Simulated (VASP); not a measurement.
# NiO (P-6m2) in VASP: settings compared, part 2 of 2

VASP 6.6.1. Earlier steps stand in the parts before.

## 3. Single point, PBE, collinear spin, ferromagnetic start

This run uses another cell than the first one, of 9.11 Å³/atom.

File INCAR:

```
PREC = Accurate ; ENCUT = 1340
EDIFF = 1E-6 ; ISMEAR = -1
SIGMA = 0.05 ; LREAL = False
LASPH = True ; NELM = 200
ALGO = Normal ; ISIF = 2
LWAVE = False ; LCHARG = False
ISPIN = 2 ; MAGMOM = 2.5 0
LORBIT = 11 ; LMAXMIX = 4
GGA = PE ; NBANDS = 23
GGA_COMPAT = False
```

File KPOINTS:

```
Automatic mesh
0
Gamma
  11 11 10
```

File POSCAR:

```
NiO
1.0
    2.7830607900      0.0000000000      0.0000000000
   -1.3915303900      2.4102013400      0.0000000000
    0.0000000000      0.0000000000      2.7161294400
Ni O
1 1
Direct
    0.0000000000      0.0000000000      0.0000000000
    0.6666666667      0.3333333333      0.5000000000
```

Potentials or basis: VASP PAW PBE potentials, release 64 (Ni_sv_GW, O_h).

Command:

```
cat potpaw_PBE.64/Ni_sv_GW/POTCAR potpaw_PBE.64/O_h/POTCAR > POTCAR
mpirun -np 1 vasp_std > vasp.out
```

OUTCAR:

```text
PREC = Accurate
   ENCUT = 1340
   EDIFF = 1E-6
   ISMEAR = -1
   LREAL = False
   LASPH = True
   NELM = 200
   ISIF = 2
   ISPIN = 2
   LORBIT = 11
   GGA = PE

 ion  position               nearest neighbor table
   1  0.000  0.000  0.000-
   2  0.667  0.333  0.500-

  LATTYP: Found a hexagonal cell.
 ALAT       =     2.7830607900
 C/A-ratio  =     0.9759504535

  Lattice vectors:

 A1 = (   2.7830607900,   0.0000000000,   0.0000000000)
 A2 = (  -1.3915303900,   2.4102013400,   0.0000000000)
 A3 = (   0.0000000000,   0.0000000000,   2.7161294400)

Analysis of symmetry for initial positions (statically):
=====================================================================
 Subroutine PRICEL returns:
 Original cell was already a primitive cell.

 Routine SETGRP: Setting up the symmetry group for a
 hexagonal supercell.

 Subroutine GETGRP returns: Found 12 space group operations
 (whereof 12 operations were pure point group operations)
 out of a pool of 24 trial point group operations.

The static configuration has the point symmetry D_3h.

Analysis of symmetry for dynamics (positions and initial velocities):
=====================================================================
 Subroutine PRICEL returns:
 Original cell was already a primitive cell.

 Routine SETGRP: Setting up the symmetry group for a
 hexagonal supercell.

 Subroutine GETGRP returns: Found 12 space group operations
 (whereof 12 operations were pure point group operations)
 out of a pool of 24 trial point group operations.

The dynamic configuration has the point symmetry D_3h.

Analysis of structural, dynamic, and magnetic symmetry:
=====================================================================
 Subroutine PRICEL returns:
 Original cell was already a primitive cell.

 Routine SETGRP: Setting up the symmetry group for a
 hexagonal supercell.

 Subroutine GETGRP returns: Found 12 space group operations
 (whereof 12 operations were pure point group operations)
 out of a pool of 24 trial point group operations.

The overall configuration has the point symmetry D_3h.

 Subroutine INISYM returns: Found 12 space group operations
 (whereof 12 operations are pure point group operations),
 and found     1 'primitive' translations

----------------------------------------------------------------------------------------

                                     Primitive cell

  volume of cell :      18.2191

  direct lattice vectors                    reciprocal lattice vectors
     2.783060790  0.000000000  0.000000000     0.359316621  0.207451548  0.000000000
    -1.391530390  2.410201340  0.000000000     0.000000000  0.414903097  0.000000000
     0.000000000  0.000000000  2.716129440     0.000000000  0.000000000  0.368170966

  length of vectors
     2.783060790  2.783060784  2.716129440     0.414903096  0.414903097  0.368170966

  position of ions in fractional coordinates (direct lattice)
     0.000000000  0.000000000  0.000000000
     0.666666667  0.333333333  0.500000000

  ion indices of the primitive-cell ions
   primitive index   ion index
                 1           1
[... 63 lines left out ...]
 SYSTEM =  unknown system
   PREC   = accura    normal or accurate (medium, high low for compatibility)
   ISTART =      0    job   : 0-new  1-cont  2-samecut
   ICHARG =      2    charge: 1-file 2-atom 10-const
   ISPIN  =      2    spin polarized calculation?
   LNONCOLLINEAR =      F non collinear calculations
   LSORBIT =      F    spin-orbit coupling
   LASPH  =      T    aspherical Exc in radial PAW
   ENCUT  = 1340.0 eV  98.49 Ry    9.92 a.u.   8.31  8.31  8.11*2*pi/ulx,y,z
   NELM   =    200;   NELMIN=  2; NELMDL= -5     # of ELM steps
   EDIFF  = 0.1E-05   stopping-criterion for ELM
   LREAL  =      F    real-space projection
   EDIFFG = 0.1E-04   stopping-criterion for IOM
   NSW    =      0    number of steps for IOM
   IBRION =     -1    ionic relax: 0-MD 1-quasi-New 2-CG
   NFREE  =      0    steps in history (QN), initial steepest desc. (CG)
   ISIF   =      2    stress and relaxation
   ISYM   =      2    0-nonsym 1-usesym 2-fastsym
   POTIM  = 0.5000    time-step for ionic-motion
   TEBEG  =    0.0;   TEEND  =   0.0 temperature during run
   PSTRESS=    0.0 pullay stress
   NELECT =      24.0000    total number of electrons
   NUPDOWN=      -1.0000    fix difference up-down
   EMIN   =  10.00;   EMAX   =-10.00  energy-range for DOS
   EFERMI =   0.00;   METHOD = LEGACY
   ISMEAR =    -1;   SIGMA  =   0.05  broadening in eV -4-tet -1-fermi 0-gaus
   EFERMI_NEDOS =   21; number of points for ismear=-14 and -15
   IALGO  =     38    algorithm
   IMIX   =      4    mixing-type and parameters
     AMIX     =   0.40;   BMIX     =  1.00
     AMIX_MAG =   1.60;   BMIX_MAG =  1.00
  volume/ion in A,a.u.               =       9.11        61.47
  Fermi-wavevector in a.u.,A,eV,Ry     =   1.794609  3.391319 43.819197  3.220620
  Thomas-Fermi vector in A             =   2.856530
   LORBIT       =     11    0 simple, 1 ext, 2 COOP (PROOUT), +10 PAW based schemes
   GGA     = PE    functional components
   LHFCALC =     F    Hartree Fock is set to
   AEXX    =    0.0000 exact exchange contribution
   IVDW    =     0    specifies the selected vdW correction
   LEPSILON=     F    determine dielectric tensor
   LRPA    =     F    only Hartree local field effects (RPA)
 spin polarized calculation
  energy-cutoff  :     1340.00
  volume of cell :       18.22
 maximum number of plane-waves:      2063
 NGX is ok and might be reduce to    36

 number of electron      23.9999999 magnetization       1.8873164

 Free energy of the ion-electron system (eV)
  ---------------------------------------------------
  ext. energy  EPLUGINS =         0.00000000
  ---------------------------------------------------
  free energy    TOTEN  =       -11.99018822 eV

  energy without entropy =      -11.97617059  energy(sigma->0) =      -11.98317941

 E-fermi :   7.1739     XC(G=0): -13.0823

 val. band max:        7.1732849741   @ k =   0.0909   0.0909   0.1000
 cond. band min:       7.1757098620   @ k =   0.2727   0.2727   0.5000
 fundamental gap:      0.0024248879
 Fermi energy:         7.1739226416

 spin component 1

 k-point     1 :       0.0000    0.0000    0.0000
  band No.  band energies     occupation
      1     -97.1673      1.00000
      2     -57.7847      1.00000
      3     -57.4006      1.00000
      4     -57.4006      1.00000
      5     -13.1911      1.00000
      6       2.7979      1.00000
[... 613 lines left out ...]
     22      37.7330      0.00000
     23      39.5857      0.00000

 [... further k-points ...]

 spin component 2

 k-point     1 :       0.0000    0.0000    0.0000
  band No.  band energies     occupation
      1     -95.3717      1.00000
      2     -55.8486      1.00000
      3     -55.7441      1.00000
      4     -55.7441      1.00000
      5     -12.5608      1.00000
      6       3.6900      1.00000
[... 613 lines left out ...]
     22      37.9975      0.00000
     23      39.9317      0.00000

 [... further k-points ...]

------------------------ aborting loop because EDIFF is reached ----------------------------------------

  FORCE on cell =-STRESS in cart. coord.  units (eV):
  Direction    XX          YY          ZZ          XY          YZ          ZX
  --------------------------------------------------------------------------------------
  -------------------------------------------------------------------------------------
  Total        0.7325540      0.7325540      0.3721239      0.0000000     -0.0000000      0.0000000
  in kB       64.4204455     64.4204452     32.7243996      0.0000001     -0.0000000      0.0000000
  external PRESSURE =      53.8550968 kB  Pullay stress =       0.0000000 kB

 VOLUME and BASIS-vectors are now :
 -----------------------------------------------------------------------------
  energy-cutoff  :     1340.00
  volume of cell :       18.22
      direct lattice vectors                 reciprocal lattice vectors
     2.783060790  0.000000000  0.000000000     0.359316621  0.207451548  0.000000000
    -1.391530390  2.410201340  0.000000000     0.000000000  0.414903097  0.000000000
     0.000000000  0.000000000  2.716129440     0.000000000  0.000000000  0.368170966

 POSITION                                       TOTAL-FORCE (eV/Angst)
 -----------------------------------------------------------------------------------
      0.00000      0.00000      0.00000        -0.000000      0.000000      0.000000
      1.39153      0.80340      1.35806         0.000000      0.000000      0.000000
 -----------------------------------------------------------------------------------
    total drift:                               -0.000000      0.000000      0.000000

  FREE ENERGIE OF THE ION-ELECTRON SYSTEM (eV)
  ---------------------------------------------------
  free  energy   TOTEN  =       -11.9901882203 eV

  energy  without entropy=      -11.9761705902  energy(sigma->0) =      -11.98317941

 total charge

# of ion       s       p       d       f       tot
--------------------------------------------------
    1        2.152   6.222   7.783   0.009  16.166
    2        1.054   2.275   0.000   0.000   3.329
--------------------------------------------------
tot          3.206   8.496   7.783   0.009  19.495

 magnetization (x)

# of ion       s       p       d       f       tot
--------------------------------------------------
    1        0.002   0.006   1.441   0.001   1.450
    2        0.020   0.289   0.000   0.000   0.310
--------------------------------------------------
tot          0.023   0.296   1.441   0.001   1.760
```

Run time: 6.9 min. Hardware: 1 thread of Intel Xeon Platinum 8375C at 2.90GHz (Ice Lake), shared host; peak memory 0.44 GiB.

What came out:

```yaml
Free_energy: -11.9902 eV
Pressure: 5.4 GPa
Net_moment: 1.89 μB per cell
Site_moments: Ni +1.45; O +0.31 μB
Valence_electrons_inside_the_program's_atomic_spheres: Ni 16.17; O 3.33
```

Caveat: the cell stands under pressure; a cell with one magnetic atom can't hold antiferromagnetic order, which such compounds often take; semilocal functionals often make such compounds metallic where correlation or magnetic order opens a gap, which also shifts bond lengths. With open d or f shells a metallic result of PBE can be an artefact of self-interaction; +U or a hybrid may open a gap.

## 4. Single point, HF, collinear spin, ferromagnetic start

This run uses another cell than the first one, of 9.11 Å³/atom.

POSCAR is that of step 3.

File INCAR.step1:

```
SYSTEM = NiO
PREC = Accurate ; ENCUT = 520
EDIFF = 1E-5 ; ISMEAR = -1
SIGMA = 0.05 ; LREAL = .False.
LASPH = .True. ; NELM = 150
ALGO = Normal ; ISIF = 2
LWAVE = .True. ; ISPIN = 2
MAGMOM = 1 0 ; LORBIT = 11
LMAXMIX = 4 ; NBANDS = 19
GGA = PE
```

File INCAR.step2:

```
SYSTEM = NiO
PREC = Accurate ; ENCUT = 520
EDIFF = 1E-7 ; ISMEAR = -1
SIGMA = 0.05 ; LREAL = .False.
LASPH = .True. ; NELM = 150
ALGO = Normal ; ISIF = 2
LWAVE = .False. ; LCHARG = .True.
ISPIN = 2 ; MAGMOM = 1 0
LORBIT = 11 ; LMAXMIX = 4
GGA = PE ; LHFCALC = .True.
AEXX = 1.0 ; ALDAC = 0.0
AGGAC = 0.0 ; PRECFOCK = Normal
LELF = .True. ; LVHAR = .True.
NBANDS = 19 ; ISTART = 1
```

File KPOINTS:

```
Automatic mesh
0
Gamma
  6 6 5
  0 0 0
```

Potentials or basis: VASP PAW PBE potentials, release 64 (Ni, O).

Command:

```
cat potpaw_PBE.64/Ni/POTCAR potpaw_PBE.64/O/POTCAR > POTCAR
cp INCAR.step1 INCAR
mpirun -np 1 vasp_std > vasp.out
cp INCAR.step2 INCAR
mpirun -np 1 vasp_std > vasp.out
```

OUTCAR:

```text
SYSTEM = NiO
   PREC = Accurate
   ENCUT = 520
   EDIFF = 1E-7
   ISMEAR = -1
   LREAL = .False.
   LASPH = .True.
   NELM = 150
   ISIF = 2
   ISPIN = 2
   LORBIT = 11
   GGA = PE
   LHFCALC = .True.
   AEXX = 1.0
   PRECFOCK = Normal
   ISTART = 1

 ion  position               nearest neighbor table
   1  0.000  0.000  0.000-   2 2.10   2 2.10   2 2.10   2 2.10   2 2.10   2 2.10
   2  0.667  0.333  0.500-   1 2.10   1 2.10   1 2.10   1 2.10   1 2.10   1 2.10

  LATTYP: Found a hexagonal cell.
 ALAT       =     2.7830607900
 C/A-ratio  =     0.9759504535

  Lattice vectors:

 A1 = (   2.7830607900,   0.0000000000,   0.0000000000)
[... 1141 lines left out ...]
 VOLUME and BASIS-vectors are now :
 -----------------------------------------------------------------------------
  energy-cutoff  :      520.00
  volume of cell :       18.22
      direct lattice vectors                 reciprocal lattice vectors
     2.783060790  0.000000000  0.000000000     0.359316621  0.207451548  0.000000000
    -1.391530390  2.410201340  0.000000000     0.000000000  0.414903097  0.000000000
     0.000000000  0.000000000  2.716129440     0.000000000  0.000000000  0.368170966

 POSITION                                       TOTAL-FORCE (eV/Angst)
 -----------------------------------------------------------------------------------
      0.00000      0.00000      0.00000        -0.000000      0.000000      0.000000
      1.39153      0.80340      1.35806         0.000000     -0.000000      0.000000
 -----------------------------------------------------------------------------------
    total drift:                               -0.000001     -0.000001     -0.000000

  FREE ENERGIE OF THE ION-ELECTRON SYSTEM (eV)
  ---------------------------------------------------
  free  energy   TOTEN  =       -33.8424424315 eV

  energy  without entropy=      -33.8424424315  energy(sigma->0) =      -33.84244243

 total charge

# of ion       s       p       d       tot
------------------------------------------
    1        0.298   0.432   8.064   8.793
    2        1.566   3.651   0.000   5.217
--------------------------------------------------
tot          1.863   4.083   8.064  14.010

 magnetization (x)

# of ion       s       p       d       tot
------------------------------------------
    1       -0.003  -0.006   1.883   1.873
    2        0.017   0.101   0.000   0.118
--------------------------------------------------
tot          0.013   0.095   1.883   1.991
```

OUTCAR.step1:

```text
SYSTEM = NiO
   PREC = Accurate
   ENCUT = 520
   EDIFF = 1E-5
   ISMEAR = -1
   LREAL = .False.
   LASPH = .True.
   NELM = 150
   ISIF = 2
   ISPIN = 2
   LORBIT = 11
   GGA = PE
[... 1166 lines left out ...]

 total charge

# of ion       s       p       d       tot
------------------------------------------
    1        0.330   0.414   8.292   9.036
    2        1.583   3.342   0.000   4.925
--------------------------------------------------
tot          1.913   3.756   8.292  13.961

 magnetization (x)

# of ion       s       p       d       tot
------------------------------------------
    1        0.001   0.006   0.939   0.946
    2        0.010   0.226   0.000   0.236
--------------------------------------------------
tot          0.011   0.232   0.939   1.182
```

Wall time 1.7 h (1 thread of Oxide Virtual Turin-like, shared host); peak memory 0.13 GiB.

What came out:

* Free energy: -33.8424 eV
* Pressure: 17.8 GPa
* Band gap on the k mesh: 11.70 eV
* Net moment: 2.00 μB per cell
* Site moments: Ni +1.87; O +0.12 μB
* Valence electrons inside the program's atomic spheres: Ni 8.79; O 5.22

Stress tensor (GPa, compression positive):
```
23.52  0.00  0.00
 0.00 23.52  0.00
 0.00  0.00  6.23
```

Caveat: the k points lie up to 0.46 Å⁻¹ apart; the PAW data sets were made with another functional, which shifts forces and pressure a little; a cell with one magnetic atom can't hold antiferromagnetic order, which such compounds often take.

## 5. Overview

```csv
level,potentials or basis,cell,k mesh,cutoff (eV),grid for exact exchange (PRECFOCK),share of exact exchange,gap on the mesh (eV),pressure (GPa),moment (μB)
HF,"VASP PAW PBE potentials, release 64 (Ni, O)","a = 2.901, b = 2.901, c = 2.720 Å, angles 90.0, 90.0, 120.0°, 2 atoms",6 × 6 × 5,520,Normal,1,11.15,0.5,2.00
PBE,"VASP PAW PBE potentials, release 64 (Ni_sv_GW, O_h)","a = 2.783, b = 2.783, c = 2.716 Å, angles 90.0, 90.0, 120.0°, 2 atoms",11 × 11 × 10,1340,-,-,none,5.4,1.89
HF,"VASP PAW PBE potentials, release 64 (Ni, O)","a = 2.783, b = 2.783, c = 2.716 Å, angles 90.0, 90.0, 120.0°, 2 atoms",6 × 6 × 5,520,Normal,1,11.70,17.8,2.00
```

Alike in all rows: task single point; spin collinear, ferromagnetic start; smearing fermi-dirac 0.05 eV.

Caveats: some runs use coarse meshes; a cell with one magnetic atom can't hold antiferromagnetic order, which such compounds often take; the PAW data sets were made with another functional, which shifts forces and pressure a little (at least some runs); the cell stands under pressure (at least some runs); semilocal functionals often make such compounds metallic where correlation or magnetic order opens a gap, which also shifts bond lengths (at least some runs).

Total energies depend on the potentials used, so only differences within one code and one set of settings carry meaning.
